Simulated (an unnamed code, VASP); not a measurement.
## Pd: VASP beside the unnamed code

File INCAR:

```
  ALGO = Normal
  EDIFF = 1E-8
  ENCUT = 520
  GGA = PE
  ISIF = 2
  ISMEAR = -1
  LASPH = True
  LCHARG = False
  LEFG = True
  LREAL = False
  LWAVE = False
  NBANDS = 11
  NELM = 60
  PREC = Accurate
  SIGMA = 0.05
```

Contents of KPOINTS:

```
k-points
0
Gamma
  18 18 18
```

The input POSCAR:

```
Pd
1.0
    0.0000000000      1.9837980000      1.9449000000
    1.9837980000      0.0000000000      1.9449000000
    1.9837980000      1.9837980000      0.0000000000
Pd
1
Direct
    0.0000000000      0.0000000000      0.0000000000
```

Input for the unnamed code:

```yaml
crystal:
  lattice:
    - [0.0, 1.983798, 1.9449]
    - [1.983798, 0.0, 1.9449]
    - [1.983798, 1.983798, 0.0]
  atoms:
    - { symbol: Pd, position: [0.0, 0.0, 0.0] }
kpoints:
  mp_grid: { grid: [18, 18, 18] }
scf:
  occupations: { method: fermi_dirac, width: 0.05 }
hamiltonian:
  xc: pbe
  pseudopotentials: { kind: all_electron, datasets: crystal }
output:
  forces: true
  stress: true
  eigenvalues: true
  efg: { contact_densities: true }
```

Change from the starting cell: equal xx and yy strain of +2 %, crystal datasets.

Alike in both runs: task electric field gradients; functional PBE; k mesh 18 × 18 × 18; occupations fermi-dirac, width 0.05 eV; no spin polarisation.

```csv
,VASP,unnamed code
version,VASP 6.6.1,unnamed code
potentials or method,"VASP PAW PBE potentials, release 64 (Pd), cutoff 520 eV","all-electron PAW with datasets made for the crystal, scalar-relativistic"
```

|  | VASP | unnamed code | unnamed code less VASP |
| --- | --- | --- | --- |
| pressure (GPa) | -0.1 | 0.1 | +0.19 |
| traceless stress, the component that is largest in VASP (GPa) | 0.63 | 0.63 | +0.006 |
| size of Vzz on the site where it differs most (V/Å²) | 2.6 | 3.8 | +1.15 |

The unnamed code ran all-electron here, and VASP with PAW potentials.

Time and hardware:

- unnamed code: 18 s of wall time on 1 thread of an Arm Neoverse V1, started by `dft run input.yaml --threads 1 --pin off --max-ram 3072MiB --backend cpu --events-out ev --progress --plain --runs-dir out`.

Each run was timed once on a host shared with other jobs, which can slow it. A run may also have computed things that aren't shown. The unnamed code was a development build. These times show the scale of the cost.
